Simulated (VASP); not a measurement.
Set up this calculation in VASP 6.6.1, as the native input.

- Task: single point
- Functional: PBE
- Potentials or basis: VASP PAW PBE potentials, release 64 (Ga_d, H)
- Cutoff: 520 eV
- k mesh: 16 × 16 × 8
- Occupations: gaussian, width 0.1 eV
- Spin: no spin polarisation
- Dipole correction: no
- Further INCAR settings: ALGO = Normal; EDIFF = 1e-06; NBANDS = 20

The structure of Ga2H lies in POSCAR:

```
Ga2H
1.0
    2.4390486026     -1.4097465868      0.0971187661
    2.4390486026      1.4097465868      0.0971187661
   -0.2487916959      0.0000000000      6.2655636658
Ga H
2 1
Direct
    0.5001186786      0.5001186786      0.7190337030
    0.4998813214      0.4998813214      0.2809662970
    0.5000000000      0.5000000000      0.0000000000
```

The input as run:

INCAR

```
SYSTEM = Ga2H
ALGO = Normal
EDIFF = 1E-6
ENCUT = 520
GGA = PE
ISIF = 2
ISMEAR = 0
LASPH = .TRUE.
LCHARG = .FALSE.
LREAL = .FALSE.
LWAVE = .FALSE.
NBANDS = 20
NELM = 60
PREC = Accurate
SIGMA = 0.1
```

KPOINTS

```
k-points
0
G
  16 16 8
  0 0 0
```

Potentials or basis: VASP PAW PBE potentials, release 64 (Ga_d, H).

Command:

```console
$ cat potpaw_PBE.64/Ga_d/POTCAR potpaw_PBE.64/H/POTCAR > POTCAR
$ mpirun -np 1 vasp_std > vasp.out
```

Results of the run:

```yaml
Pressure: 0.0 GPa
Band_gap_on_the_k_mesh: zero (an odd number of electrons rules out a gap without spin polarisation)
```

Run time: 3.7 min on 1 thread of AMD EPYC 9R45 96-Core Processor (Zen 5), on a shared host, peak memory 0.47 GiB.
